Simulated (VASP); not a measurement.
Write the native input for VASP 6.6.1 that does the following.

* Task: single point
* Functional: PBEsol
* Potentials or basis: VASP PAW PBE potentials, release 64 (Ba_sv, Gd, K_sv, O, W_sv)
* Cutoff: 520 eV
* k mesh: 1 × 1 × 1
* Occupations: gaussian, width 0.1 eV
* Spin: collinear spin, ferromagnetic start
* Starting moments: [0.0, 7.43, 0.0, 0.0, 0.0, 0.0, 0.0, 0.0, 0.0, 0.0] μB
* Dipole correction: no
* Further INCAR settings: ALGO = Normal; EDIFF = 1e-06; NBANDS = 58

The structure of KBaGdWO6 lies in POSCAR:

```
KBaGdWO6
1.0
    5.5198754179      0.0000000000      0.0000000000
    0.0000000000      5.5198754179      0.0000000000
    0.0000000000      0.0000000000      5.5198754179
Ba Gd K O W
1 1 1 6 1
Direct
    0.5214905740      0.0458427013      0.6325847480
    0.5381014561      0.4968970841      0.1757594015
    1.0086376192      1.0192813377      0.1407316182
    0.1985037554      0.5093710976      0.3625487622
    0.8404345477      0.3038112046      0.4354259504
    0.6283342897      0.8603101774      0.2815130564
    1.0408691438      0.8244925212      0.6331905587
    0.7177536991      0.4838647248      0.8118369819
    0.2346098239      0.3784306423      0.9022632982
    0.0216144371      0.5140286302      0.6708350678
```

These files were run (other wordings do the same):

INCAR

```
SYSTEM = KBaGdWO6
  PREC = Accurate
  ENCUT = 520
  EDIFF = 1E-6
  ISMEAR = 0
  SIGMA = 0.1
  LREAL = .False.
  LASPH = .True.
  NELM = 200
  ALGO = Normal
  ISIF = 2
  LWAVE = .False.
  LCHARG = .False.
  ISPIN = 2
  MAGMOM = 0 7.43 0 0 0 0 0 0 0 0
  LORBIT = 11
  LMAXMIX = 6
  GGA = PS
  NBANDS = 58
  GGA_COMPAT = .False.
```

KPOINTS

```
Automatic mesh
0
Gamma
  1 1 1
  0 0 0
```

Potentials or basis: VASP PAW PBE potentials, release 64 (Ba_sv, Gd, K_sv, O, W_sv).

Command:

```sh
$ cat potpaw_PBE.64/Ba_sv/POTCAR potpaw_PBE.64/Gd/POTCAR potpaw_PBE.64/K_sv/POTCAR potpaw_PBE.64/O/POTCAR potpaw_PBE.64/W_sv/POTCAR > POTCAR
$ mpirun -np 1 vasp_gam > vasp.out
```

Results of the run:

```yaml
Pressure: 1.8 GPa
Largest_force: 4.886 eV/Å
Net_moment: 7.00 μB per cell
Site_moments: Ba +0.00; Gd +6.77; K +0.00; O -0.01, +0.00 (each value once); W +0.01 μB
Valence_electrons_inside_the_program's_atomic_spheres: Ba 8.05; Gd 15.26; K 7.60; O 5.00, 4.99, 4.98, 5.04, 5.01 (each value once); W 12.22
```

Caveat: the k points lie up to 1.14 Å⁻¹ apart, too coarse for converged energies, forces and pressures; the PAW data sets were made with another functional, which shifts forces and pressure a little.

It took 110 s on 1 thread of Intel Xeon 8481C, on a shared host, peak memory 0.34 GiB.
